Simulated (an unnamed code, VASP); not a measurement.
# One calculation of LaHg2, two programs

```xyz
3
Lattice="4.9908 0.0000 0.0000 -2.4954 4.3222 0.0000 0.0000 0.0000 3.6641" Properties=species:S:1:pos:R:3 pbc="T T T"
La    0.0000    0.0000    0.0000
Hg    0.0000    2.8815    1.8321
Hg    2.4954    1.4407    1.8321
```

Change from the starting cell: volume scaled by 1.02, crystal datasets.

Alike in both runs: task electric field gradients; functional LDA; k mesh 8 × 8 × 9; occupations fermi-dirac, width 0.08 eV; no spin polarisation.

|  | VASP | unnamed code |
| --- | --- | --- |
| version | VASP 6.6.1 | unnamed code |
| potentials or method | VASP PAW LDA potentials, release 64 (La, Hg), cutoff 520 eV | all-electron PAW with datasets made for the crystal, scalar-relativistic |

```tsv
	VASP	unnamed code	unnamed code less VASP
pressure (GPa)	-3.8	-4.1	-0.38
traceless stress, the component that is largest in VASP (GPa)	-0.45	-0.20	+0.252
size of Vzz on the site where it differs most (V/Å²)	305.2	271.1	-34.16
```

LDA's correlation is that of Perdew and Zunger in VASP and of Perdew and Wang (1992) in the unnamed code. The unnamed code ran all-electron here, and VASP with PAW potentials.

Spin-orbit coupling is off throughout.

How long it took:

|  | VASP | unnamed code |
| --- | --- | --- |
| wall time | not given | 11 s |
| run on | 1 core | 1 thread |
| processor | Intel Xeon 6975P-C (Granite Rapids) | Intel Xeon 6975P-C (Granite Rapids) |
| launch command | `mpirun -np 1 vasp_std > vasp.out` | `dft run input.yaml --threads 1 --pin off --max-ram 4096MiB --backend cpu --events-out ev --progress --plain --runs-dir out` |

Each time is that of a single run on a shared host, so it is rough. A run may also have computed things that aren't shown. The unnamed code was a development build. These times show the scale of the cost.
